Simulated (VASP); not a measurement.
AcTe: single point with PBE

The system is AcTe.

```
CELL_PARAMETERS angstrom
0.00000 3.30154 3.30154
3.30154 0.00000 3.30154
3.30154 3.30154 0.00000
ATOMIC_POSITIONS crystal
Ac 0.50000 0.50000 0.50000
Te 0.00000 0.00000 0.00000
```

```json
{
 "Program": "VASP 6.6.1",
 "Task": "single point",
 "Functional": "PBE",
 "Potentials or basis": "VASP PAW PBE potentials, release 64 (Ac, Te)",
 "Cutoff": "520 eV",
 "k mesh": "10 × 10 × 10",
 "Occupations": "gaussian, width 0.05 eV",
 "Spin": "no spin polarisation",
 "Dipole correction": "no",
 "Further INCAR settings": "ALGO = Fast; EDIFF = 1e-06; NBANDS = 16"
}
```

```json
{
  "Pressure": "2.2 GPa",
  "Band gap on the k mesh": "zero (an odd number of electrons rules out a gap without spin polarisation)"
}
```

Levels at points of the mesh, in eV from the Fermi level:
```
           k point  band 7  band 8  band 9  band 10  band 11  band 12
(0.00, 0.00, 0.00)   -2.67   -2.67   -0.01    -0.01    -0.01     0.48
(0.50, 0.00, 0.00)   -4.12   -4.12    1.29     2.41     2.54     2.54
(0.50, 0.50, 0.00)   -2.91   -2.91   -1.72     1.86     2.01     3.48
```

It took 72 s on 1 thread of Intel(R) Xeon(R) Platinum 8488C (Sapphire Rapids), with other jobs on the host, peak memory 0.26 GiB.

Caveat: spin-orbit coupling is left out, which moves the levels of the heavy elements; an odd number of electrons without spin polarisation forces a metal; a magnetic or distorted state may lie lower.
